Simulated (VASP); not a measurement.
# InP (F-43m) in VASP: single point with PBE

Aim: the single point of InP with PBE.

Everything below comes from runs of VASP 6.6.1. Logs are shortened: lines on timing, memory, paths and dates and some standing lists are left out, and cuts for length are marked.

## (1) The cell of the first run

The structure is cubic, space group F-43m (No. 216). The conventional cell has a = 5.890 Å, b = 5.890 Å, c = 5.890 Å, α = 90.00°, β = 90.00°, γ = 90.00°. In (site symmetry -43m) has 4 P at 2.55 Å within 3.4 Å. Within 3.4 Å of P (site symmetry -43m) lie 4 In at 2.55 Å.

## (2) Single point, PBE

Input file INCAR:

```
PREC = Accurate
ENCUT = 500
EDIFF = 1E-6
ISMEAR = 0
SIGMA = 0.02
LREAL = F
LASPH = T
NELM = 120
ALGO = Normal
ISIF = 2
LWAVE = F
LCHARG = F
GGA = PE
NBANDS = 16
GGA_COMPAT = F
```

Input file KPOINTS:

```
Automatic mesh
0
Gamma
  8 8 8
```

Input file POSCAR:

```
InP
1.0
    0.0000000000      2.9450000000      2.9450000000
    2.9450000000      0.0000000000      2.9450000000
    2.9450000000      2.9450000000      0.0000000000
In P
1 1
Direct
    0.0000000000      0.0000000000      0.0000000000
    0.2500000000      0.2500000000      0.2500000000
```

Potentials or basis: VASP PAW PBE potentials, release 64 (In_d, P).

On the command line:

```sh
$ cat potpaw_PBE.64/In_d/POTCAR potpaw_PBE.64/P/POTCAR > POTCAR
$ mpirun -np 1 vasp_std > vasp.out
```

OUTCAR:

```text
PREC = Accurate
   ENCUT = 500
   EDIFF = 1E-6
   ISMEAR = 0
   LREAL = F
   LASPH = T
   NELM = 120
   ISIF = 2
   GGA = PE

 ion  position               nearest neighbor table
   1  0.000  0.000  0.000-   2 2.55   2 2.55   2 2.55   2 2.55
   2  0.250  0.250  0.250-   1 2.55   1 2.55   1 2.55   1 2.55

  LATTYP: Found a face centered cubic cell.
 ALAT       =     5.8900000000

  Lattice vectors:

 A1 = (   0.0000000000,   2.9450000000,   2.9450000000)
 A2 = (   2.9450000000,   0.0000000000,   2.9450000000)
 A3 = (   2.9450000000,   2.9450000000,   0.0000000000)

Analysis of symmetry for initial positions (statically):
=====================================================================
 Subroutine PRICEL returns:
 Original cell was already a primitive cell.

 Routine SETGRP: Setting up the symmetry group for a
 face centered cubic supercell.

 Subroutine GETGRP returns: Found 24 space group operations
 (whereof 24 operations were pure point group operations)
 out of a pool of 48 trial point group operations.

The static configuration has the point symmetry T_d .

Analysis of symmetry for dynamics (positions and initial velocities):
=====================================================================
 Subroutine PRICEL returns:
 Original cell was already a primitive cell.

 Routine SETGRP: Setting up the symmetry group for a
 face centered cubic supercell.

 Subroutine GETGRP returns: Found 24 space group operations
 (whereof 24 operations were pure point group operations)
 out of a pool of 48 trial point group operations.

The dynamic configuration has the point symmetry T_d .

 Subroutine INISYM returns: Found 24 space group operations
 (whereof 24 operations are pure point group operations),
 and found     1 'primitive' translations

----------------------------------------------------------------------------------------

                                     Primitive cell

  volume of cell :      51.0841

  direct lattice vectors                    reciprocal lattice vectors
     0.000000000  2.945000000  2.945000000    -0.169779287  0.169779287  0.169779287
     2.945000000  0.000000000  2.945000000     0.169779287 -0.169779287  0.169779287
     2.945000000  2.945000000  0.000000000     0.169779287  0.169779287 -0.169779287

  length of vectors
[... 74 lines left out ...]
   ISTART =      0    job   : 0-new  1-cont  2-samecut
   ICHARG =      2    charge: 1-file 2-atom 10-const
   ISPIN  =      1    spin polarized calculation?
   LNONCOLLINEAR =      F non collinear calculations
   LSORBIT =      F    spin-orbit coupling
   LASPH  =      T    aspherical Exc in radial PAW
   ENCUT  =  500.0 eV  36.75 Ry    6.06 a.u.   7.59  7.59  7.59*2*pi/ulx,y,z
   NELM   =    120;   NELMIN=  2; NELMDL= -5     # of ELM steps
   EDIFF  = 0.1E-05   stopping-criterion for ELM
   LREAL  =      F    real-space projection
   EDIFFG = 0.1E-04   stopping-criterion for IOM
   NSW    =      0    number of steps for IOM
   IBRION =     -1    ionic relax: 0-MD 1-quasi-New 2-CG
   NFREE  =      0    steps in history (QN), initial steepest desc. (CG)
   ISIF   =      2    stress and relaxation
   ISYM   =      2    0-nonsym 1-usesym 2-fastsym
   POTIM  = 0.5000    time-step for ionic-motion
   TEBEG  =    0.0;   TEEND  =   0.0 temperature during run
   PSTRESS=    0.0 pullay stress
   NELECT =      18.0000    total number of electrons
   NUPDOWN=      -1.0000    fix difference up-down
   EMIN   =  10.00;   EMAX   =-10.00  energy-range for DOS
   EFERMI =   0.00;   METHOD = LEGACY
   ISMEAR =     0;   SIGMA  =   0.02  broadening in eV -4-tet -1-fermi 0-gaus
   EFERMI_NEDOS =   21; number of points for ismear=-14 and -15
   IALGO  =     38    algorithm
   IMIX   =      4    mixing-type and parameters
     AMIX     =   0.40;   BMIX     =  1.00
     AMIX_MAG =   1.60;   BMIX_MAG =  1.00
  volume/ion in A,a.u.               =      25.54       172.37
  Fermi-wavevector in a.u.,A,eV,Ry     =   1.156300  2.185089 18.191380  1.337029
  Thomas-Fermi vector in A             =   2.292921
   LORBIT       =      0    0 simple, 1 ext, 2 COOP (PROOUT), +10 PAW based schemes
   GGA     = PE    functional components
   LHFCALC =     F    Hartree Fock is set to
   AEXX    =    0.0000 exact exchange contribution
   IVDW    =     0    specifies the selected vdW correction
   LEPSILON=     F    determine dielectric tensor
   LRPA    =     F    only Hartree local field effects (RPA)
 non-spin polarized calculation
 Gauss-broadening in eV      SIGMA  =   0.02
  energy-cutoff  :      500.00
  volume of cell :       51.08
 maximum number of plane-waves:      1316
   NGX = 15   NGY = 15   NGZ = 15

 number of electron      18.0000001 magnetization

 Free energy of the ion-electron system (eV)
  ---------------------------------------------------
  ext. energy  EPLUGINS =         0.00000000
  ---------------------------------------------------
  free energy    TOTEN  =        -8.39387282 eV

  energy without entropy =       -8.39387282  energy(sigma->0) =       -8.39387282

 E-fermi :   5.1816     XC(G=0):  -9.2176

 val. band max:        5.0280951312   @ k =   0.0000   0.0000   0.0000
 cond. band min:       5.6592784171   @ k =   0.0000   0.0000   0.0000
 fundamental gap:      0.6311832859
 Fermi energy:         5.1815659539

 k-point     1 :       0.0000    0.0000    0.0000
  band No.  band energies     occupation
      1      -9.1291      2.00000
      2      -9.1291      2.00000
      3      -9.1291      2.00000
      4      -8.9844      2.00000
      5      -8.9844      2.00000
      6      -6.3887      2.00000
[... 433 lines left out ...]
      3      -9.0639      2.00000
      4      -8.9893      2.00000
      5      -8.9719      2.00000
      6      -4.4038      2.00000
[... 8 lines left out ...]
     15      15.6975      0.00000
     16      16.3021      0.00000

 [... further k-points ...]
[... 5 lines left out ...]
  --------------------------------------------------------------------------------------
  -------------------------------------------------------------------------------------
  Total        0.7041769      0.7041769      0.7041769      0.0000000      0.0000000      0.0000000
  in kB       22.0854612     22.0854612     22.0854612      0.0000000      0.0000000      0.0000000
  external PRESSURE =      22.0854612 kB  Pullay stress =       0.0000000 kB

 VOLUME and BASIS-vectors are now :
 -----------------------------------------------------------------------------
  energy-cutoff  :      500.00
  volume of cell :       51.08
      direct lattice vectors                 reciprocal lattice vectors
     0.000000000  2.945000000  2.945000000    -0.169779287  0.169779287  0.169779287
     2.945000000  0.000000000  2.945000000     0.169779287 -0.169779287  0.169779287
     2.945000000  2.945000000  0.000000000     0.169779287  0.169779287 -0.169779287

 POSITION                                       TOTAL-FORCE (eV/Angst)
 -----------------------------------------------------------------------------------
      0.00000      0.00000      0.00000         0.000000      0.000000      0.000000
      1.47250      1.47250      1.47250        -0.000000     -0.000000     -0.000000
 -----------------------------------------------------------------------------------
    total drift:                                0.000000      0.000000     -0.000000

  FREE ENERGIE OF THE ION-ELECTRON SYSTEM (eV)
  ---------------------------------------------------
  free  energy   TOTEN  =        -8.3938728250 eV

  energy  without entropy=       -8.3938728250  energy(sigma->0) =       -8.39387282
```

Wall time 20 s (1 thread of Intel Xeon (Emerald Rapids), shared host); peak memory 0.18 GiB.

Results:

```
Free energy            : -8.3939 eV
Pressure               : 2.2 GPa
Band gap on the k mesh : 0.63 eV
```

Levels at points of the mesh, in eV from the valence-band top:
```tsv
k point	band 7	band 8	band 9	band 10	band 11	band 12
(0.00, 0.00, 0.00)	0.00	0.00	0.00	0.63	4.09	4.09
(0.50, 0.00, 0.00)	-5.65	-0.95	-0.95	1.46	4.81	4.81
(0.50, 0.50, 0.00)	-5.68	-2.27	-2.27	1.79	2.27	9.12
```

Caveat: semilocal functionals underestimate gaps, and a narrow one can read as zero; spin-orbit coupling is left out, which moves the levels of the heavy elements.
